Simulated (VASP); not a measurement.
# TiHg (P4/mmm) in VASP: notebook, part 2 of 2

VASP 6.6.1.

**3. Relaxation of cell and atoms, LDA**

This run uses another cell than the first one, of 18.72 Å³/atom.

INCAR reads:

```
ALGO = Normal ; EDIFF = 1E-6
EDIFFG = -0.005 ; ENCUT = 600
GGA = CA ; IBRION = 2
ISIF = 3 ; ISMEAR = 0
LASPH = True ; LCHARG = False
LREAL = False ; LWAVE = False
NELM = 100 ; NSW = 70
PREC = Accurate ; SIGMA = 0.1
```

KPOINTS reads:

```
k-points
0
Gamma
  14 14 10
```

POSCAR reads:

```
TiHg
1.0
    3.0140457173      0.0000000000      0.0000000000
    0.0000000000      3.0140457173      0.0000000000
    0.0000000000      0.0000000000      4.1212224031
Ti Hg
1 1
Direct
    0.5000000000      0.5000000000      0.5000000000
    0.0000000000      0.0000000000      0.0000000000
```

Potentials or basis: VASP PAW LDA potentials, release 64 (Ti_sv, Hg).

Started as:

```
cat potpaw_LDA.64/Ti_sv/POTCAR potpaw_LDA.64/Hg/POTCAR > POTCAR
mpirun -np 1 vasp_std > vasp.out
```

OUTCAR:

```text
EDIFF = 1E-6
   EDIFFG = -0.005
   ENCUT = 600
   GGA = CA
   IBRION = 2
   ISIF = 3
   ISMEAR = 0
   LASPH = True
   LREAL = False
   NELM = 100
   NSW = 70
   PREC = Accurate

 ion  position               nearest neighbor table
   1  0.500  0.500  0.500-   2 2.96   2 2.96   2 2.96   2 2.96   2 2.96   2 2.96   2 2.96   2 2.96

   2  0.000  0.000  0.000-   1 2.96   1 2.96   1 2.96   1 2.96   1 2.96   1 2.96   1 2.96   1 2.96

  LATTYP: Found a simple tetragonal cell.
 ALAT       =     3.0140457173
 C/A-ratio  =     1.3673390485

  Lattice vectors:

 A1 = (   3.0140457173,   0.0000000000,   0.0000000000)
 A2 = (   0.0000000000,   3.0140457173,   0.0000000000)
 A3 = (   0.0000000000,   0.0000000000,   4.1212224031)

Analysis of symmetry for initial positions (statically):
=====================================================================
 Subroutine PRICEL returns:
 Original cell was already a primitive cell.

 Routine SETGRP: Setting up the symmetry group for a
 simple tetragonal supercell.

 Subroutine GETGRP returns: Found 16 space group operations
 (whereof 16 operations were pure point group operations)
 out of a pool of 16 trial point group operations.

The static configuration has the point symmetry D_4h.

Analysis of symmetry for dynamics (positions and initial velocities):
=====================================================================
 Subroutine PRICEL returns:
 Original cell was already a primitive cell.

 Routine SETGRP: Setting up the symmetry group for a
 simple tetragonal supercell.

 Subroutine GETGRP returns: Found 16 space group operations
 (whereof 16 operations were pure point group operations)
 out of a pool of 16 trial point group operations.

The dynamic configuration has the point symmetry D_4h.

 Subroutine INISYM returns: Found 16 space group operations
[... 140 lines left out ...]
 Free energy of the ion-electron system (eV)
  ---------------------------------------------------
  ext. energy  EPLUGINS =         0.00000000
  ---------------------------------------------------
  free energy    TOTEN  =        -9.77563787 eV

  energy without entropy =       -9.76168773  energy(sigma->0) =       -9.76866280

------------------------ aborting loop because EDIFF is reached ----------------------------------------

  FORCE on cell =-STRESS in cart. coord.  units (eV):
  Direction    XX          YY          ZZ          XY          YZ          ZX
  --------------------------------------------------------------------------------------
  -------------------------------------------------------------------------------------
  Total       -1.9074134     -1.9074134     -1.9399588      0.0000000     -0.0000000      0.0000000
  in kB      -81.6262228    -81.6262228    -83.0189742      0.0000000     -0.0000000      0.0000000
  external PRESSURE =     -82.0904732 kB  Pullay stress =       0.0000000 kB
[... 89 lines left out ...]
  FREE ENERGIE OF THE ION-ELECTRON SYSTEM (eV)
  ---------------------------------------------------
  free  energy   TOTEN  =        -9.8472614644 eV

  energy  without entropy=       -9.8343651201  energy(sigma->0) =       -9.84081329

[... ionic steps 4 to 11 ...]

--------------------------------------- Ionic step       12  -------------------------------------------

 number of electron      23.9999999 magnetization

------------------------ aborting loop because EDIFF is reached ----------------------------------------
[... 67 lines left out ...]
--------------------------------------- Ionic step       14  -------------------------------------------

 number of electron      23.9999999 magnetization

 Free energy of the ion-electron system (eV)
  ---------------------------------------------------
  ext. energy  EPLUGINS =         0.00000000
  ---------------------------------------------------
  free energy    TOTEN  =        -9.84730574 eV

  energy without entropy =       -9.83456474  energy(sigma->0) =       -9.84093524

 E-fermi :   6.7456     XC(G=0): -12.3328

 val. band max:        6.7364963297   @ k =   0.5000   0.3571   0.1000
 cond. band min:       6.7477618697   @ k =   0.5000   0.1429   0.1000
 fundamental gap:      0.0112655399
 Fermi energy:         6.7456354668

 k-point     1 :       0.0000    0.0000    0.0000
  band No.  band energies     occupation
      1     -49.5280      2.00000
      2     -26.3283      2.00000
      3     -25.9250      2.00000
      4     -25.9250      2.00000
      5      -3.0426      2.00000
      6      -2.1739      2.00000
[... 433 lines left out ...]
      3     -26.1870      2.00000
      4     -26.0298      2.00000
      5      -1.3217      2.00000
      6      -1.2408      2.00000
[... 8 lines left out ...]
     15       8.3468      0.00000
     16      10.7355      0.00000

 [... further k-points ...]

------------------------ aborting loop because EDIFF is reached ----------------------------------------

  FORCE on cell =-STRESS in cart. coord.  units (eV):
  Direction    XX          YY          ZZ          XY          YZ          ZX
  --------------------------------------------------------------------------------------
  -------------------------------------------------------------------------------------
  Total        0.0087600      0.0087600      0.0053595      0.0000000      0.0000000      0.0000000
  in kB        0.4030013      0.4030013      0.2465600      0.0000000      0.0000000      0.0000000
  external PRESSURE =       0.3508542 kB  Pullay stress =       0.0000000 kB
[... 17 lines left out ...]
  FREE ENERGIE OF THE ION-ELECTRON SYSTEM (eV)
  ---------------------------------------------------
  free  energy   TOTEN  =        -9.8473057378 eV

  energy  without entropy=       -9.8345647367  energy(sigma->0) =       -9.84093524

 reached required accuracy - stopping structural energy minimisation
```

It took 5.3 min on 1 thread of Intel Xeon 6975P-C (Granite Rapids), shared host; peak memory 0.31 GiB.

Results:

```
Free energy                           : -9.8473 eV
Relaxed volume                        : 17.41 Å³/atom
Relaxed cell                          : a = 2.939 Å, b = 2.939 Å, c = 4.033 Å, α = 90.00°, β = 90.00°, γ = 90.00°
Space group after relaxing (to 0.1 Å) : P4/mmm (No. 123)
Energy gained by relaxing             : 35.8 meV/atom
Ionic steps                           : 14
Pressure after relaxing               : 0.0 GPa
Band gap on the k mesh                : zero (bands 12 and 13 overlap by 1.25 eV)
```

The path:
```
step  energy change (eV)  largest force (eV/Å)  pressure (GPa)  volume (Å³)
   1              0.0000                0.0000           -8.21        37.44
   2              0.0061                0.0000           11.30        32.48
   3             -0.0716                0.0000           -0.04        34.87
   4             -0.0716                0.0000            0.07        34.82
   5             -0.0717                0.0000            0.02        34.85
   6             -0.0715                0.0000           -0.45        34.95
   7             -0.0717                0.0000           -0.22        34.89
   8             -0.0717                0.0000           -0.18        34.88
   9             -0.0717                0.0000           -0.14        34.87
  10             -0.0717                0.0000           -0.10        34.84
  11             -0.0715                0.0000            0.32        34.74
  12             -0.0717                0.0000            0.10        34.81
  13             -0.0717                0.0000            0.06        34.82
  14             -0.0717                0.0000            0.04        34.83
```

Final structure:
```
Ti Hg
1.0
     2.93878    0.00000    0.00000
     0.00000    2.93878    0.00000
     0.00000    0.00000    4.03251
Ti Hg
1 1
Direct
  0.50000 0.50000 0.50000
  0.00000 0.00000 0.00000
```

Caveat: spin-orbit coupling is left out, which moves the levels of the heavy elements. LDA usually gives volumes a few per cent too small.
